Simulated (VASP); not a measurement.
Crystal: Si.

```xyz
1
Lattice="2.5323 0.0000 0.0000 0.0000 2.5323 0.0000 0.0000 0.0000 2.5323" Properties=species:S:1:pos:R:3 pbc="T T T"
Si    0.0000    0.0000    0.0000
```

This isn't the form of Si at room conditions, which is diamond.

Base run:

```yaml
Program: VASP 6.6.1
Functional: PBE
Potentials_or_basis: VASP PAW PBE potentials, release 64 (Si)
Cutoff: 500 eV
k_mesh: 14 × 14 × 14
Occupations: fermi-dirac, width 0.03 eV
Spin: no spin polarisation
```

Its results: band gap on the k mesh zero (bands 2 and 3 overlap by 10.31 eV); pressure 0.0 GPa.

Task: The run is repeated on the same cell with these changes: functional from PBE to PBEsol. What comes out?

Result: Band gap on the k mesh zero (bands 2 and 3 overlap by 10.32 eV); pressure -2.2 GPa.

PBEsol binds more tightly than PBE, so the same cell stands under less pressure.

Caveats: the PAW data sets were made with another functional, which shifts forces and pressure a little (at least some runs).

Time and hardware: the PBE single point behind this needed 6.2 s on one MPI rank of Intel Xeon 6975P-C (Granite Rapids). The command was `mpirun -np 1 vasp_std > vasp.out`. The host was shared with other jobs.
